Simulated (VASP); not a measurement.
# Ti (R-3m) in VASP: single point with LDA

Aim: the single point of Ti with LDA.

Program: VASP 6.6.1. These are calculated values, not measurements. Logs are shortened: lines on timing, memory, paths and dates and some standing lists are left out, and cuts for length are marked.

## 1. The cell of the first run

Symmetry: R-3m, No. 166, trigonal system. Conventional cell: a = 2.995 Å, b = 2.995 Å, c = 20.945 Å, α = 90.00°, β = 90.00°, γ = 120.00°. Ti (site symmetry -3m) has 6 Ti at 2.99 Å within 3.9 Å.

## 2. Single point, LDA

INCAR

```
SYSTEM = Ti
ALGO     = Normal         ! electronic algorithm
EDIFF    = 1E-6           ! SCF threshold, eV
ENCUT    = 500            ! plane-wave cutoff, eV
GGA_COMPAT= .FALSE.      
ISIF     = 2              ! what is computed and relaxed
ISMEAR   = 0              ! smearing method
LASPH    = .TRUE.         ! aspherical terms in the spheres
LCHARG   = .FALSE.        ! write CHGCAR
LREAL    = .FALSE.        ! projectors in reciprocal space
LWAVE    = .FALSE.        ! write WAVECAR
NBANDS   = 12             ! bands
NELM     = 120            ! most SCF steps
PREC     = Accurate       ! precision mode
SIGMA    = 0.3            ! smearing width, eV
```

KPOINTS

```
k-points
0
G
  7 7 7
  0 0 0
```

POSCAR

```
Ti
1.0
    1.4973312000      0.8644845700      6.9815443900
   -1.4973312000      0.8644845700      6.9815443900
    0.0000000000     -1.7289691400      6.9815443900
Ti
1
Direct
    0.0000000000      0.0000000000      0.0000000000
```

Potentials or basis: VASP PAW LDA potentials, release 64 (Ti_sv).

Started as:

```
$ cat potpaw_LDA.64/Ti_sv/POTCAR > POTCAR
$ mpirun -np 1 vasp_std > vasp.out
```

OUTCAR:

```text
SYSTEM = Ti
   EDIFF = 1E-6
   ENCUT = 500
   ISIF = 2
   ISMEAR = 0
   LASPH = .TRUE.
   LREAL = .FALSE.
   NELM = 120
   PREC = Accurate

 ion  position               nearest neighbor table
   1  0.000  0.000  0.000-

  LATTYP: Found a trigonal (rhomboedric) cell.
 ALAT       =     7.1924471749
 COS(alpha) =     0.9133213016

  Lattice vectors:

 A1 = (   1.4973312000,   0.8644845700,   6.9815443900)
 A2 = (  -1.4973312000,   0.8644845700,   6.9815443900)
 A3 = (   0.0000000000,  -1.7289691400,   6.9815443900)

Analysis of symmetry for initial positions (statically):
=====================================================================
 Subroutine PRICEL returns:
 Original cell was already a primitive cell.

 Routine SETGRP: Setting up the symmetry group for a
 trigonal (rhombohedral) supercell.

 Subroutine GETGRP returns: Found 12 space group operations
 (whereof 12 operations were pure point group operations)
 out of a pool of 12 trial point group operations.

The static configuration has the point symmetry D_3d.

Analysis of symmetry for dynamics (positions and initial velocities):
=====================================================================
 Subroutine PRICEL returns:
 Original cell was already a primitive cell.

 Routine SETGRP: Setting up the symmetry group for a
 trigonal (rhombohedral) supercell.

 Subroutine GETGRP returns: Found 12 space group operations
 (whereof 12 operations were pure point group operations)
 out of a pool of 12 trial point group operations.

The dynamic configuration has the point symmetry D_3d.

 Subroutine INISYM returns: Found 12 space group operations
 (whereof 12 operations are pure point group operations),
 and found     1 'primitive' translations

----------------------------------------------------------------------------------------

                                     Primitive cell

  volume of cell :      54.2223

  direct lattice vectors                    reciprocal lattice vectors
     1.497331200  0.864484570  6.981544390     0.333927457  0.192793108  0.047744928
    -1.497331200  0.864484570  6.981544390    -0.333927457  0.192793108  0.047744928
     0.000000000 -1.728969140  6.981544390     0.000000000 -0.385586215  0.047744928

  length of vectors
     7.192447175  7.192447175  7.192447174     0.388530960  0.388530960  0.388530961

  position of ions in fractional coordinates (direct lattice)
     0.000000000  0.000000000  0.000000000

[... 77 lines left out ...]
   EDIFFG = 0.1E-04   stopping-criterion for IOM
   NSW    =      0    number of steps for IOM
   IBRION =     -1    ionic relax: 0-MD 1-quasi-New 2-CG
   NFREE  =      0    steps in history (QN), initial steepest desc. (CG)
   ISIF   =      2    stress and relaxation
   ISYM   =      2    0-nonsym 1-usesym 2-fastsym
   POTIM  = 0.5000    time-step for ionic-motion
   TEBEG  =    0.0;   TEEND  =   0.0 temperature during run
   PSTRESS=    0.0 pullay stress
   NELECT =      12.0000    total number of electrons
   NUPDOWN=      -1.0000    fix difference up-down
   EMIN   =  10.00;   EMAX   =-10.00  energy-range for DOS
   EFERMI =   0.00;   METHOD = LEGACY
   ISMEAR =     0;   SIGMA  =   0.30  broadening in eV -4-tet -1-fermi 0-gaus
   EFERMI_NEDOS =   21; number of points for ismear=-14 and -15
   IALGO  =     38    algorithm
   IMIX   =      4    mixing-type and parameters
     AMIX     =   0.40;   BMIX     =  1.00
     AMIX_MAG =   1.60;   BMIX_MAG =  1.00
  volume/ion in A,a.u.               =      54.22       365.91
  Fermi-wavevector in a.u.,A,eV,Ry     =   0.990245  1.871292 13.341669  0.980585
  Thomas-Fermi vector in A             =   2.121901
   LORBIT       =      0    0 simple, 1 ext, 2 COOP (PROOUT), +10 PAW based schemes
   GGA     = CA    functional components
   LHFCALC =     F    Hartree Fock is set to
   AEXX    =    0.0000 exact exchange contribution
   IVDW    =     0    specifies the selected vdW correction
   LEPSILON=     F    determine dielectric tensor
   LRPA    =     F    only Hartree local field effects (RPA)
 non-spin polarized calculation
 Gauss-broadening in eV      SIGMA  =   0.30
  energy-cutoff  :      500.00
  volume of cell :       54.22
 maximum number of plane-waves:      1409
 NGX is ok and might be reduce to    54

 number of electron      12.0000001 magnetization

 Free energy of the ion-electron system (eV)
  ---------------------------------------------------
  ext. energy  EPLUGINS =         0.00000000
  ---------------------------------------------------
  free energy    TOTEN  =        -6.05526290 eV

  energy without entropy =       -5.83257468  energy(sigma->0) =       -5.94391879

 E-fermi :   0.0511     XC(G=0):  -6.3059

 val. band max:        0.0446702616   @ k =   0.4286   0.4286   0.2857
 cond. band min:       0.0551760936   @ k =  -0.1429   0.1429   0.0000
 fundamental gap:      0.0105058320
 Fermi energy:         0.0510696922

 k-point     1 :       0.0000    0.0000    0.0000
  band No.  band energies     occupation
      1     -56.4142      2.00000
      2     -33.2051      2.00000
      3     -32.7341      2.00000
      4     -32.7341      2.00000
      5      -3.8703      2.00000
      6      -0.2372      1.82576
      7       0.7136      0.00179
      8       0.8944      0.00007
      9       0.8944      0.00007
     10       2.1083      0.00000
     11       2.1083      0.00000
     12       4.0005      0.00000
[... 331 lines left out ...]
 k-point    24 :       0.4286    0.2857    0.1429
  band No.  band energies     occupation
      1     -56.3855      2.00000
      2     -33.1781      2.00000
      3     -32.9163      2.00000
      4     -32.7898      2.00000
      5      -2.2985      2.00000
      6      -0.0258      1.28304
      7       0.1525      0.63271
      8       0.5059      0.03202
      9       1.8087      0.00000
     10       1.9329      0.00000
     11       3.0781      0.00000
     12       6.2415      0.00000

 [... further k-points ...]
[... 5 lines left out ...]
  --------------------------------------------------------------------------------------
  -------------------------------------------------------------------------------------
  Total       -3.1980057     -3.1980057     -0.1560812      0.0000000      0.0000000     -0.0000000
  in kB      -94.4956771    -94.4956768     -4.6119376      0.0000000      0.0000000     -0.0000000
  external PRESSURE =     -64.5344305 kB  Pullay stress =       0.0000000 kB

 VOLUME and BASIS-vectors are now :
 -----------------------------------------------------------------------------
  energy-cutoff  :      500.00
  volume of cell :       54.22
      direct lattice vectors                 reciprocal lattice vectors
     1.497331200  0.864484570  6.981544390     0.333927457  0.192793108  0.047744928
    -1.497331200  0.864484570  6.981544390    -0.333927457  0.192793108  0.047744928
     0.000000000 -1.728969140  6.981544390     0.000000000 -0.385586215  0.047744928

 POSITION                                       TOTAL-FORCE (eV/Angst)
 -----------------------------------------------------------------------------------
      0.00000      0.00000      0.00000         0.000000      0.000000      0.000000
 -----------------------------------------------------------------------------------
    total drift:                                0.000000     -0.000000     -0.000000

  FREE ENERGIE OF THE ION-ELECTRON SYSTEM (eV)
  ---------------------------------------------------
  free  energy   TOTEN  =        -6.0552629037 eV

  energy  without entropy=       -5.8325746799  energy(sigma->0) =       -5.94391879
```

stdout:

```text
POSCAR found type information on POSCAR Ti
 POSCAR found :  1 types and       1 ions
 scaLAPACK will be used
 LDA part: xc-table for (Slater(with rela. corr.)+CA(PZ))
 , standard interpolation
 POSCAR, INCAR and KPOINTS ok, starting setup
 FFT: planning ... GRIDC
 FFT: planning ... GRID_SOFT
 FFT: planning ... GRID
 WAVECAR not read
 entering main loop
```

Wall time 1.8 min (1 thread of Intel Xeon 8481C, shared host); peak memory 0.29 GiB.

What came out:

| Item | Value |
| --- | --- |
| Free energy | -6.0553 eV |
| Pressure | -6.5 GPa |

Stress tensor (GPa, compression positive):
```
-9.45  0.00  0.00
 0.00 -9.45  0.00
 0.00  0.00 -0.46
```

Levels at points of the mesh, in eV from the Fermi level:
```csv
k point,band 4,band 5,band 6,band 7,band 8,band 9
"(0.00, 0.00, 0.00)",-32.79,-3.92,-0.29,0.66,0.84,0.84
```

Caveat: the stress differs along the axes, from -9 to -0 GPa; so wide a smearing shifts energies and pressures.
